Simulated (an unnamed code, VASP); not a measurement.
# Co in VASP and in the unnamed code

INCAR

```
SYSTEM = Co
ALGO = Normal
EDIFF = 1E-7
EDIFFG = -0.01
ENCUT = 600
GGA = PS
IBRION = 2
ISIF = 3
ISMEAR = 0
ISPIN = 2
KPAR = 2
LASPH = .True.
LCHARG = .False.
LMAXMIX = 4
LORBIT = 11
LREAL = .False.
LWAVE = .False.
MAGMOM = 1.98 1.98 1.91 1.91 1.91 1.91
NELM = 150
NSW = 100
PREC = Accurate
SIGMA = 0.1
```

Contents of KPOINTS:

```
k-points
0
Gamma
  10 10 10
  0 0 0
```

POSCAR

```
Co
1.0
    0.0000000000      3.2173717600      3.2173717600
    3.2173717600      0.0000000000      3.2173717600
    3.2173717600      3.2173717600      0.0000000000
Co
6
Direct
    0.2500000000      0.2500000000      0.2500000000
    0.0000000000      0.0000000000      0.0000000000
    0.6250000000      0.6250000000      0.1250000000
    0.6250000000      0.1250000000      0.6250000000
    0.1250000000      0.6250000000      0.6250000000
    0.6250000000      0.6250000000      0.6250000000
```

Input for the unnamed code:

```yaml
crystal:
  lattice:
    - [0.0, 3.21737176, 3.21737176]
    - [3.21737176, 0.0, 3.21737176]
    - [3.21737176, 3.21737176, 0.0]
  atoms:
    - { symbol: Co, position: [0.25, 0.25, 0.25], spin: 1.98 }
    - { symbol: Co, position: [0.0, 0.0, 0.0], spin: 1.98 }
    - { symbol: Co, position: [0.625, 0.625, 0.125], spin: 1.91 }
    - { symbol: Co, position: [0.625, 0.125, 0.625], spin: 1.91 }
    - { symbol: Co, position: [0.125, 0.625, 0.625], spin: 1.91 }
    - { symbol: Co, position: [0.625, 0.625, 0.625], spin: 1.91 }
basis:
  ecutwfc: 420
kpoints:
  mp_grid: { grid: [10, 10, 10] }
hamiltonian:
  xc: pbesol
scf:
  occupations: { method: gaussian, width: 0.1 }
output:
  forces: true
  stress: true
  eigenvalues: true
  populations: true
magnetization:
  spin_polarized: true
relax:
  adjacent_minimum: "off"
  f_tol: 0.01
  max_steps: 80
  cell: { stress_tol: 0.05 }
```

Alike in both runs: task relaxation of cell and atoms; functional PBEsol; k mesh 10 × 10 × 10; occupations gaussian, width 0.1 eV; collinear spin.

```csv
,VASP,unnamed code
version,VASP 6.6.1,unnamed code
potentials or method,"VASP PAW PBE potentials, release 64 (Co)","scalar-relativistic, plane waves, PAW"
plane-wave cutoff (eV),600,420
valence electrons in the cell,54,102
```

```csv
,VASP,unnamed code,unnamed code less VASP
"gap on the k mesh at the Fermi level, each at its own relaxed structure (eV)",none,none,-
net moment per atom (μB),1.71,1.72,+0.012
size of the moment on the site where the two differ most (μB),1.69,1.75,+0.063
relaxed volume (Å³/atom),10.94,10.99,+0.050
relaxed length of the cell vector where the two differ most in proportion (Å),4.528,4.535,+0.0069
```

VASP's potentials were made for PBE, not for PBEsol. Site moments also hang on the region over which each program counts them. A gap of «none» marks a metal or a gap that the smearing closes. VASP's potentials hold 54 valence electrons a cell and the unnamed code's 102, so a difference there can come from the potentials and not from the codes.
